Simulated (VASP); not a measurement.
Al4B3Sb:

```xyz
8
Lattice="0.0000 3.9215 3.9215 3.9215 0.0000 3.9215 3.9215 3.9215 0.0000" Properties=species:S:1:pos:R:3 pbc="T T T"
Al    3.0052    3.0052    3.0052
Al    4.8378    4.8378    3.0052
Al    4.8378    3.0052    4.8378
Al    3.0052    4.8378    4.8378
B     1.9608    1.9608    1.9608
B     3.9215    3.9215    3.9215
B     5.8823    5.8823    5.8823
Sb    0.0000    0.0000    0.0000
```

The cell was generated, and may not be a known phase.

- Program: VASP 6.6.1
- Task: relaxation of cell and atoms
- Functional: PBE
- Potentials or basis: VASP PAW PBE potentials, release 64 (Al, B, Sb)
- Cutoff: 500 eV
- k mesh: 4 × 4 × 4
- Occupations: gaussian, width 0.2 eV
- Spin: no spin polarisation

At the start: pressure 46.3 GPa; volume 15.08 Å³/atom.

Task: Where does the relaxation end?

Result: Over 10 steps the energy falls by 980.8 meV/atom and the volume is 22.88 Å³/atom (+51.7 %); space group F-43m (No. 216, to 0.1 Å) before and after.

The path:
```
step  energy change (eV)  largest force (eV/Å)  pressure (GPa)  volume (Å³)
   1              0.0000                8.4988           46.33       120.61
   2             -1.0656                9.7104            3.53       213.85
   3             -5.8704                5.2534           12.48       155.73
   4             -7.2382                0.4646           -5.42       213.58
   5             -7.7665                0.8112           -1.48       189.63
   6             -7.7673                0.8678           -1.30       188.86
   7             -7.7669                0.9211           -1.13       188.16
   8             -7.8436                0.1033            0.45       181.36
   9             -7.8437                0.1378            0.39       181.62
  10             -7.8466                0.0021            0.01       183.01
```

Final structure:
```
Al B Sb
1.0
     0.00000    4.50625    4.50625
     4.50625    0.00000    4.50625
     4.50625    4.50625    0.00000
Al B Sb
4 3 1
Cartesian
  3.3807 3.3807 3.3807
  5.6318 5.6318 3.3807
  5.6318 3.3807 5.6318
  3.3807 5.6318 5.6318
  2.2531 2.2531 2.2531
  4.5062 4.5062 4.5062
  6.7594 6.7594 6.7594
  0.0000 0.0000 0.0000
```

Caveat: the volume moved by over 15 % at a fixed basis, so the end points are rough.

Cost: the PBE cell relaxation behind this (8 atoms in its input) took 2.7 min of wall time on one MPI rank of Intel Xeon 8481C. The command was `mpirun -np 1 vasp_std > vasp.out`. The host was shared with other jobs.
